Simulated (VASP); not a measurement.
# HPbNO4 in VASP: notebook, part 2 of 2

VASP 6.6.1.

### 4 Single point, PBE

This run uses another cell than the first one, of 14.01 Å³/atom.

Input file INCAR:

```
ALGO     = Normal         # electronic algorithm
EDIFF    = 1E-7           # SCF threshold, eV
ENCUT    = 520            # plane-wave cutoff, eV
GGA      = PE             # functional
ISIF     = 2              # what is computed and relaxed
ISMEAR   = -1             # smearing method
LASPH    = True           # aspherical terms in the spheres
LCHARG   = False          # write CHGCAR
LREAL    = False          # projectors in reciprocal space
LWAVE    = False          # write WAVECAR
NBANDS   = 57             # bands
NELM     = 80             # most SCF steps
PREC     = Accurate       # precision mode
SIGMA    = 0.05           # smearing width, eV
```

Input file KPOINTS:

```
k-points
0
Gamma
  5 7 4
```

Input file POSCAR:

```
HPbNO4
1.0
    6.3475662315      0.0000000000      0.0086021477
    0.0000000000      4.0553306217      0.0000000000
   -3.1062828913      0.0000000000      7.6159193716
H Pb N O
2 2 2 8
Direct
    0.2935600000      0.0966200000      0.5119500000
    0.7064400000      0.5966200000      0.4880500000
    0.9850400000      0.6050500000      0.2926400000
    0.0149600000      0.1050400000      0.7073600000
    0.5923000000      0.3658700000      0.7929000000
    0.4077000000      0.8658700000      0.2071000000
    0.1282400000      0.0919800000      0.4567200000
    0.4141900000      0.4619000000      0.8056400000
    0.7804200000      0.4654400000      0.8940100000
    0.5839600000      0.1626200000      0.6732500000
    0.8717600000      0.5919800000      0.5432800000
    0.5858100000      0.9619000000      0.1943600000
    0.2195800000      0.9654400000      0.1059900000
    0.4160400000      0.6626200000      0.3267500000
```

Potentials or basis: VASP PAW PBE potentials, release 64 (H, Pb_d, N, O).

Command:

```
$ cat potpaw_PBE.64/H/POTCAR potpaw_PBE.64/Pb_d/POTCAR potpaw_PBE.64/N/POTCAR potpaw_PBE.64/O/POTCAR > POTCAR
$ mpirun -np 1 vasp_std > vasp.out
```

OUTCAR:

```text
EDIFF = 1E-7
   ENCUT = 520
   GGA = PE
   ISIF = 2
   ISMEAR = -1
   LASPH = True
   LREAL = False
   NELM = 80
   PREC = Accurate

 ion  position               nearest neighbor table
   1  0.294  0.097  0.512-   7 0.97
   2  0.706  0.597  0.488-  11 0.97
   3  0.985  0.605  0.293-   7 2.37  11 2.43   7 2.46  14 2.65  12 2.76  13 2.90   4 3.91   4 3.91

   4  0.015  0.105  0.707-  11 2.37   7 2.43  11 2.46  10 2.65   8 2.76   9 2.90   3 3.91   3 3.91

   5  0.592  0.366  0.793-   8 1.24   9 1.24  10 1.27
   6  0.408  0.866  0.207-  12 1.24  13 1.24  14 1.27
   7  0.128  0.092  0.457-   1 0.97   3 2.37   4 2.43   3 2.46
   8  0.414  0.462  0.806-   5 1.24   4 2.76
   9  0.780  0.465  0.894-   5 1.24   4 2.90
  10  0.584  0.163  0.673-   5 1.27   4 2.65
  11  0.872  0.592  0.543-   2 0.97   4 2.37   3 2.43   4 2.46
  12  0.586  0.962  0.194-   6 1.24   3 2.76
  13  0.220  0.965  0.106-   6 1.24   3 2.90
  14  0.416  0.663  0.327-   6 1.27   3 2.65
[... 1632 lines left out ...]

 [... further k-points ...]

 [bands above 56 left out]

------------------------ aborting loop because EDIFF is reached ----------------------------------------

  FORCE on cell =-STRESS in cart. coord.  units (eV):
  Direction    XX          YY          ZZ          XY          YZ          ZX
  --------------------------------------------------------------------------------------
  -------------------------------------------------------------------------------------
  Total        8.7060605      3.8476071      5.2638739      0.0000436      0.0001889      1.2707833
  in kB       71.1109426     31.4271845     42.9952257      0.0003560      0.0015427     10.3797346
  external PRESSURE =      48.5111176 kB  Pullay stress =       0.0000000 kB

 VOLUME and BASIS-vectors are now :
 -----------------------------------------------------------------------------
  energy-cutoff  :      520.00
  volume of cell :      196.15
      direct lattice vectors                 reciprocal lattice vectors
     6.347566232  0.000000000  0.008602148     0.157453665  0.000000000  0.064220169
     0.000000000  4.055330622  0.000000000     0.000000000  0.246589019  0.000000000
    -3.106282891  0.000000000  7.615919372    -0.000177843  0.000000000  0.131231375

 POSITION                                       TOTAL-FORCE (eV/Angst)
 -----------------------------------------------------------------------------------
      0.27313      0.39183      3.90150         0.641218      0.008967      0.304076
      2.96815      2.41949      3.72303        -0.641214      0.008956     -0.304074
      5.34358      2.45368      2.23720        -0.031911     -0.089775     -0.345839
     -2.10230      0.42597      5.38733         0.031891     -0.089601      0.345822
      1.29669      1.48372      6.04376         0.058395     -0.094591     -0.081190
      1.94459      3.51139      1.58076        -0.058383     -0.094623      0.081218
     -0.60469      0.37301      3.47945        -0.446706      0.002701     -0.256115
      0.12655      1.87316      6.13925        -1.530221      0.545015      0.122216
      2.17672      1.88751      6.81542         1.121871      0.542334      0.999184
      1.61542      0.65948      5.13244         0.291757     -0.914695     -1.010686
      3.84597      2.40067      4.14508         0.446703      0.002606      0.256146
      3.11473      3.90082      1.48527         1.530212      0.545036     -0.122235
      1.06456      3.91518      0.80910        -1.121862      0.542343     -0.999193
      1.62586      2.68714      2.49208        -0.291747     -0.914672      1.010671
 -----------------------------------------------------------------------------------
    total drift:                                0.000000     -0.003040     -0.000003

  FREE ENERGIE OF THE ION-ELECTRON SYSTEM (eV)
  ---------------------------------------------------
  free  energy   TOTEN  =       -81.1110484970 eV

  energy  without entropy=      -81.1110484970  energy(sigma->0) =      -81.11104850
```

OSZICAR:

```text
N       E                     dE             d eps       ncg     rms          rms(c)
DAV:   1     0.107675645137E+04    0.10768E+04   -0.43279E+04  8094   0.163E+03
DAV:   2     0.828371947493E+02   -0.99392E+03   -0.93428E+03  8951   0.450E+02
DAV:   3    -0.802576003149E+02   -0.16309E+03   -0.15805E+03  9612   0.205E+02
DAV:   4    -0.902504134391E+02   -0.99928E+01   -0.98803E+01 10394   0.555E+01
DAV:   5    -0.907130294492E+02   -0.46262E+00   -0.46204E+00 11708   0.111E+01    0.210E+01
DAV:   6    -0.810767177554E+02    0.96363E+01   -0.35654E+01 11441   0.329E+01    0.806E+00
DAV:   7    -0.811825006569E+02   -0.10578E+00   -0.44638E+00  9720   0.982E+00    0.505E+00
DAV:   8    -0.811543998512E+02    0.28101E-01   -0.10980E+00 10996   0.590E+00    0.168E+00
DAV:   9    -0.811062431040E+02    0.48157E-01   -0.16103E-01 11020   0.281E+00    0.568E-01
DAV:  10    -0.811104916789E+02   -0.42486E-02   -0.72079E-02 10025   0.122E+00    0.306E-01
DAV:  11    -0.811106215325E+02   -0.12985E-03   -0.69358E-03 10964   0.589E-01    0.781E-02
DAV:  12    -0.811109652862E+02   -0.34375E-03   -0.72232E-04 10149   0.159E-01    0.341E-02
DAV:  13    -0.811110411973E+02   -0.75911E-04   -0.12091E-04 10452   0.578E-02    0.164E-02
DAV:  14    -0.811110459622E+02   -0.47649E-05   -0.19444E-05 12063   0.259E-02    0.563E-03
DAV:  15    -0.811110480638E+02   -0.21016E-05   -0.36464E-06  9244   0.974E-03    0.298E-03
DAV:  16    -0.811110483380E+02   -0.27426E-06   -0.59306E-07  9782   0.540E-03    0.943E-04
DAV:  17    -0.811110484603E+02   -0.12230E-06   -0.15971E-07  7252   0.222E-03    0.541E-04
DAV:  18    -0.811110484970E+02   -0.36705E-07   -0.25753E-08  5930   0.134E-03
   1 F= -.81111048E+02 E0= -.81111048E+02  d E =-.388844E-10
```

It took 23 min on 1 thread of Intel Xeon 8481C, shared host; peak memory 0.72 GiB.

Results:

```yaml
Free_energy: -81.1110 eV
Pressure: 4.9 GPa
Largest_force: 1.629 eV/Å
Band_gap_on_the_k_mesh: 3.32 eV (least direct gap 3.43 eV)
```

Forces in eV/Å, atoms in the order of the input:
```
H    0.641  0.009  0.304
H   -0.641  0.009 -0.304
Pb  -0.032 -0.090 -0.346
Pb   0.032 -0.090  0.346
N    0.058 -0.095 -0.081
N   -0.058 -0.095  0.081
O   -0.447  0.003 -0.256
O   -1.530  0.545  0.122
O    1.122  0.542  0.999
O    0.292 -0.915 -1.011
O    0.447  0.003  0.256
O    1.530  0.545 -0.122
O   -1.122  0.542 -0.999
O   -0.292 -0.915  1.011
```

Stress tensor (GPa, compression positive):
```
7.11 0.00 1.04
0.00 3.14 0.00
1.04 0.00 4.30
```

Levels at points of the mesh, in eV from the valence-band top:
| k point | band 42 | band 43 | band 44 | band 45 | band 46 | band 47 |
| --- | --- | --- | --- | --- | --- | --- |
| (0.00, 0.00, 0.00) | -0.37 | -0.28 | -0.17 | 3.43 | 3.61 | 4.63 |
| (0.00, 0.00, 0.50) | -0.50 | -0.38 | -0.06 | 3.59 | 3.61 | 4.61 |

Caveat: the standard files for N, O and F lose accuracy on very short bonds; the cell stands under pressure; spin-orbit coupling is left out, which moves the levels of the heavy elements; forces of over 1 eV/Å act on the atoms, so gaps and moduli don't describe the material at rest. A k mesh can miss the band edges.

### 5 Single point, PBE

Input file INCAR:

```
SYSTEM = HPbNO4
PREC     = Accurate       ! precision mode
ENCUT    = 520            ! plane-wave cutoff, eV
EDIFF    = 1E-6           ! SCF threshold, eV
ISMEAR   = -1             ! smearing method
SIGMA    = 0.05           ! smearing width, eV
LREAL    = .False.        ! projectors in reciprocal space
LASPH    = .True.         ! aspherical terms in the spheres
NELM     = 120            ! most SCF steps
ALGO     = Normal         ! electronic algorithm
ISIF     = 2              ! what is computed and relaxed
LWAVE    = .False.        ! write WAVECAR
LCHARG   = .False.        ! write CHGCAR
GGA      = PE             ! functional
NBANDS   = 57             ! bands
GGA_COMPAT= .False.
```

Input file KPOINTS:

```
regular mesh
0
Gamma
  2 3 2
  0 0 0
```

Input file POSCAR:

```
HPbNO4
1.0
    6.4345300000      0.0000000000      0.0087200000
    0.0000000000      4.1108900000      0.0000000000
   -3.1488400000      0.0000000000      7.7202600000
H Pb N O
2 2 2 8
Direct
    0.2924273983      0.0811836366      0.5204763872
    0.7106194091      0.5837015829      0.4791910374
    0.9848578314      0.6046963066      0.2921273428
    0.0147348149      0.1060950305      0.7073136802
    0.5922684789      0.3675272265      0.7945457043
    0.4066341604      0.8637569967      0.2050652634
    0.1276445573      0.0889021599      0.4592096561
    0.4132863920      0.4631065292      0.8039553257
    0.7808009316      0.4660324163      0.8927563859
    0.5867233650      0.1645390657      0.6739723497
    0.8729804126      0.5864698399      0.5455744510
    0.5876739857      0.9688901917      0.1971795617
    0.2222250534      0.9625365797      0.1083458585
    0.4147103696      0.6565072284      0.3266073585
```

Command:

```
$ cat potpaw_PBE.64/H/POTCAR potpaw_PBE.64/Pb_d/POTCAR potpaw_PBE.64/N/POTCAR potpaw_PBE.64/O/POTCAR > POTCAR
$ mpirun -np 1 vasp_std > vasp.out
```

It took 1.7 min on 1 thread of Intel Xeon Platinum 8259CL at 2.50GHz (Skylake/Cascade Lake), shared host; peak memory 0.34 GiB.

The run converged. Its results:

* Free energy: -81.1746 eV
* Pressure: 0.8 GPa
* Largest force: 1.978 eV/Å
* Band gap on the k mesh: 3.30 eV (least direct gap 3.38 eV)

Forces in eV/Å, atoms in the order of the input:
```
H    0.181  0.125 -0.087
H   -0.541  0.059 -0.014
Pb   0.062 -0.026  0.168
Pb  -0.128 -0.093  0.013
N    0.528 -0.439 -0.860
N    0.944 -0.427  1.685
O   -0.013 -0.091 -0.087
O   -0.569  0.236  0.249
O    0.262  0.413  0.768
O   -0.261 -0.231 -0.119
O    0.407  0.053 -0.045
O   -0.102 -0.269 -0.054
O   -1.131  0.580 -1.303
O    0.363  0.109 -0.313
```

Stress tensor (GPa, compression positive):
```
 1.31 -0.53  1.03
-0.53  0.22  0.09
 1.03  0.09  0.84
```

Levels at points of the mesh, in eV from the valence-band top:
| k point | band 42 | band 43 | band 44 | band 45 | band 46 | band 47 |
| --- | --- | --- | --- | --- | --- | --- |
| (0.00, 0.00, 0.00) | -0.28 | -0.21 | -0.15 | 3.38 | 3.57 | 4.63 |
| (0.50, 0.00, 0.00) | -0.57 | -0.28 | 0.00 | 3.61 | 3.68 | 3.94 |
| (0.00, 0.00, 0.50) | -0.43 | -0.30 | -0.03 | 3.51 | 3.60 | 4.57 |
| (0.50, 0.00, 0.50) | -0.44 | -0.35 | -0.13 | 3.52 | 3.61 | 4.40 |

Caveat: the k points lie up to 0.53 Å⁻¹ apart; the standard files for N, O and F lose accuracy on very short bonds; spin-orbit coupling is left out, which moves the levels of the heavy elements; forces of over 1 eV/Å act on the atoms, so gaps and moduli don't describe the material at rest.

### 6 Summary

```csv
level,cell,k mesh,grid for exact exchange (PRECFOCK),share of exact exchange,gap on the mesh (eV),pressure (GPa),largest force (eV/Å)
PBE0,"a = 6.435, b = 4.111, c = 8.338 Å, angles 90.0, 112.1, 90.0°, 14 atoms, atomic positions A",2 × 3 × 2,Fast,0.25,5.51,-3.6,1.05
PBE,"a = 6.435, b = 4.111, c = 8.338 Å, angles 90.0, 112.1, 90.0°, 14 atoms, atomic positions A",4 × 5 × 3,-,-,3.27,0.6,0.41
PBE,"a = 6.348, b = 4.055, c = 8.225 Å, angles 90.0, 112.1, 90.0°, 14 atoms, atomic positions A",5 × 7 × 4,-,-,3.32,4.9,1.63
PBE,"a = 6.435, b = 4.111, c = 8.338 Å, angles 90.0, 112.1, 90.0°, 14 atoms, atomic positions B",2 × 3 × 2,-,-,3.30,0.8,1.98
```

Alike in all rows: task single point; potentials or basis VASP PAW PBE potentials, release 64 (H, Pb_d, N, O); no spin polarisation; cutoff (eV) 520; smearing fermi-dirac 0.05 eV.

Caveats: some runs use coarse meshes; the standard files for N, O and F lose accuracy on very short bonds; spin-orbit coupling is left out, which moves the levels of the heavy elements; forces of over 1 eV/Å act on the atoms, so gaps and moduli don't describe the material at rest (at least some runs); the PAW data sets were made with another functional, which shifts forces and pressure a little (at least some runs); the cell stands under pressure (at least some runs).

Absolute energies hang on the potentials; compare differences alone.
